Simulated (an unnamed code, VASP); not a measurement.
## Te2Mo in VASP and in the unnamed code

File INCAR:

```
SYSTEM = Te2Mo
ALGO = Normal
DIPOL = 0.5 0.5 0.285
EDIFF = 1E-6
ENCUT = 520
GGA = PE
IDIPOL = 3
ISIF = 2
ISMEAR = -1
LASPH = .TRUE.
LCHARG = .FALSE.
LDIPOL = .TRUE.
LREAL = .FALSE.
LWAVE = .FALSE.
NBANDS = 20
NELM = 80
PREC = Accurate
SIGMA = 0.02
```

The input KPOINTS:

```
k-points
0
G
  12 12 1
  0 0 0
```

POSCAR

```
Te2Mo
1.0
    3.4545206481      0.0000000000      0.0000000000
   -1.7272603240      2.9917026392      0.0000000000
    0.0000000000      0.0000000000     31.5341825584
Mo Te
1 2
Direct
    0.3333333333      0.6666666667      0.2854045759
    0.6666666667      0.3333333333      0.3434055436
    0.6666666667      0.3333333333      0.2274036083
```

Input for the unnamed code:

```yaml
crystal:
  lattice:
    - [3.4545206481, 0.0, 0.0]
    - [-1.727260324, 2.9917026392, 0.0]
    - [0.0, 0.0, 31.5341825584]
  atoms:
    - { symbol: Mo, position: [0.3333333333, 0.6666666667, 0.2854045759] }
    - { symbol: Te, position: [0.6666666667, 0.3333333333, 0.3434055436] }
    - { symbol: Te, position: [0.6666666667, 0.3333333333, 0.2274036083] }
  periodic: [true, true, false]
kpoints:
  mp_grid: { grid: [12, 12, 1] }
  band_path:
    path:
      - [0.0, 0.0, 0.0]
      - [0.5, 0.0, 0.0]
      - [0.3333333333, 0.3333333333, 0.0]
      - [0.190104, 0.190104, 0.0]
    npoints: 1
hamiltonian:
  xc: pbe
scf:
  occupations: { method: fermi_dirac, width: 0.02 }
  n_extra_bands: 4
output:
  forces: true
  stress: true
  eigenvalues: true
```

Change from the starting cell: hydrostatic strain -3.0%.

Alike in both runs: task single point; functional PBE; k mesh 12 × 12 × 1; occupations fermi-dirac, width 0.02 eV; no spin polarisation.

```csv
,VASP,unnamed code
version,VASP 6.6.1,unnamed code
potentials or method,"VASP PAW PBE potentials, release 64 (Mo_sv, Te)","plane waves, PAW"
plane-wave cutoff (eV),520,420
valence electrons in the cell,26,46
```

VASP gave:

| Property | Result |
| --- | --- |
| gap on the k mesh at the Fermi level (eV) | 1.24 |
| rms of the force components (eV/Å) | 0.120 |

Problem. Estimate the unnamed code's values.

Solution. gap on the k mesh at the Fermi level (eV): 1.23; rms of the force components (eV/Å): 0.115.

Atom by atom the forces differ by 0.006 eV/Å (rms over components). VASP's potentials hold 26 valence electrons a cell and the unnamed code's 46, so a difference there can come from the potentials and not from the codes.

Spin-orbit coupling is off throughout.

Cost of the runs:

|  | VASP | unnamed code |
| --- | --- | --- |
| wall time | not given | 4.7 s |
| run on | 1 core | 4 threads |
| processor | Intel Xeon 6975P-C (Granite Rapids) | Arm Neoverse V2 |
| launch command | `mpirun -np 1 vasp_std > vasp.out` | `dft run input.yaml --threads 4 --pin off --max-ram 5529MiB --backend cpu --events-out ev --progress --plain --runs-dir out` |

Each time is that of a single run on a host shared with other jobs, which can slow it. A run may also have computed things that aren't shown. The unnamed code was a development build.
